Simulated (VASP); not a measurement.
Here is a VASP 6.6.1 calculation.

Contents of INCAR:

```
SYSTEM = WC
ALGO = Normal
EDIFF = 1E-6
ENCUT = 1300
GGA = PE
GGA_COMPAT = .FALSE.
ISIF = 2
ISMEAR = -1
LASPH = .TRUE.
LCHARG = .FALSE.
LDAU = .TRUE.
LDAUJ = 0 0
LDAUL = 2 -1
LDAUPRINT = 1
LDAUTYPE = 2
LDAUU = 3 0
LMAXMIX = 4
LREAL = .FALSE.
LWAVE = .FALSE.
NBANDS = 16
NELM = 200
PREC = Accurate
SIGMA = 0.05
```

KPOINTS

```
k-points
0
G
  10 10 9
  0 0 0
```

The input POSCAR:

```
WC
1.0
    2.9246169592      0.0000000000      0.0000000000
   -1.4623084796      2.5327925830      0.0000000000
    0.0000000000      0.0000000000      2.8449120325
W C
1 1
Direct
    0.0000000000      0.0000000000      0.0000000000
    0.6666666667      0.3333333333      0.5000000000
```

Potentials or basis: VASP PAW PBE potentials, release 64 (W_sv, C_h).

Launch:

```console
$ cat potpaw_PBE.64/W_sv/POTCAR potpaw_PBE.64/C_h/POTCAR > POTCAR
$ mpirun -np 1 vasp_std > vasp.out
```

(1) Predict the band gap on the k mesh.

(2) Predict the pressure.

Results:

(1) zero (bands 9 and 10 overlap by 1.06 eV).

(2) 7.0 GPa.

Caveat: the cell stands under pressure; spin-orbit coupling is left out, which moves the levels of the heavy elements; U without spin polarisation on a metal has little footing; the U is typed as a test and isn't derived for this compound.

Timing: the PBE+U single point behind this (2 atoms in its input) took 2.7 min of wall time on one MPI rank of AMD EPYC 7R43 (Zen 3). The host was shared, so the time is rough.
